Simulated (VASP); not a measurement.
Runs of VASP 6.6.1 on SiC. The structure is that of space group F-43m (No. 216), or close to it. The cells are those of the table. 

```tsv
cell	k mesh	gap on the mesh (eV)	pressure (GPa)
relaxed to 1e-06 GPa from a = 3.098 Å, angles 60.0°, 2 atoms	16 × 16 × 16	1.37	0.0
relaxed to 1e-06 GPa from a = 2.983 Å, angles 60.0°, 2 atoms	16 × 16 × 16	1.37	0.0
relaxed to 125 GPa from a = 2.783 Å, angles 60.0°, 2 atoms	12 × 12 × 12	1.01	125.0
relaxed to 75 GPa from a = 2.870 Å, angles 60.0°, 2 atoms	16 × 16 × 16	(a)	75.0
relaxed to 187.5 GPa from a = 2.702 Å, angles 60.0°, 2 atoms	16 × 16 × 16	0.88	187.6
relaxed to 187.5 GPa from a = 2.783 Å, angles 60.0°, 2 atoms	16 × 16 × 16	0.88	187.5
relaxed to 30 GPa from a = 2.983 Å, angles 60.0°, 2 atoms	16 × 16 × 16	1.26	30.0
relaxed to 125 GPa from a = 3.082 Å, angles 60.0°, 2 atoms	10 × 10 × 10	1.01	125.0
```

Alike in all rows: task relaxation of cell and atoms; level PBE; potentials or basis VASP PAW PBE potentials, release 64 (Si, C); no spin polarisation; cutoff (eV) 600; smearing gaussian 0.02 eV.

Question: Fill in the values left out.

Answer: (a) 1.13.

Caveats: the cell is relaxed towards a set pressure, so the run minimises the enthalpy, not the energy; the relaxation stopped at its first step, so nothing moved (at least some runs).

A k mesh can miss the band edges.

Cost: 8 timed runs behind this (PBE cell relaxation; inputs of 2 atoms) took 7.6 s to 2.8 min of wall time each (median 40 s), on one MPI rank of Intel Xeon (Emerald Rapids) or Intel Xeon 8481C. Launch command: `mpirun -np 1 vasp_std > vasp.out`. The hosts were shared with other jobs, which can slow a run.
